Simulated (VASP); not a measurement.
Set up this calculation in VASP 6.6.1, as the native input.

| Property | Result |
| --- | --- |
| Task | single point |
| Functional | PBE |
| Potentials or basis | VASP PAW PBE potentials, release 64 (Ga_d, Te, S) |
| Cutoff | 500 eV |
| k mesh | 3 × 3 × 3 |
| Occupations | gaussian, width 0.15 eV |
| Spin | no spin polarisation |
| Dipole correction | no |
| Further INCAR settings | ALGO = Normal; EDIFF = 1e-06; NBANDS = 41 |

The structure of Ga2TeS5 lies in POSCAR:

```
Ga2TeS5
1.0
   -2.6783874571      2.6783874571      5.4966951324
    2.6783874571     -2.6783874571      5.4966951324
    2.6783874571      2.6783874571     -5.4966951324
Ga Te S
2 1 5
Direct
    0.7500000000      0.2500000000      0.5000000000
    0.2500000000      0.7500000000      0.5000000000
    0.0000000000      0.0000000000      0.0000000000
    0.5000000000      0.0000000000      0.5000000000
    0.0000000000      0.5000000000      0.5000000000
    0.5000000000      0.5000000000      0.0000000000
    0.7182861208      0.7182861208      0.0000000000
    0.2817138792      0.2817138792      0.0000000000
```

The cell was generated, and may not be a known phase.

One way to write it, as run:

INCAR

```
  PREC = Accurate
  ENCUT = 500
  EDIFF = 1E-6
  ISMEAR = 0
  SIGMA = 0.15
  LREAL = False
  LASPH = True
  NELM = 120
  ALGO = Normal
  ISIF = 2
  LWAVE = False
  LCHARG = True
  GGA = PE
  LELF = True
  LVHAR = True
  NBANDS = 41
  GGA_COMPAT = False
```

KPOINTS

```
Automatic mesh
0
Gamma
  3 3 3
```

Potentials or basis: VASP PAW PBE potentials, release 64 (Ga_d, Te, S).

Command:

```bash
$ cat potpaw_PBE.64/Ga_d/POTCAR potpaw_PBE.64/Te/POTCAR potpaw_PBE.64/S/POTCAR > POTCAR
$ mpirun -np 1 vasp_std > vasp.out
```

It gave:

The pressure is 0.1 GPa, the largest force is 0.008 eV/Å and the band gap on the k mesh is zero (bands 31 and 32 overlap by 0.52 eV).

Caveat: the k points lie up to 0.43 Å⁻¹ apart, too coarse for converged energies and pressures of a metal; spin-orbit coupling is left out, which moves the levels of the heavy elements.

Wall time 72 s on 1 thread of Intel Xeon 8481C, on a shared host, peak memory 0.35 GiB.
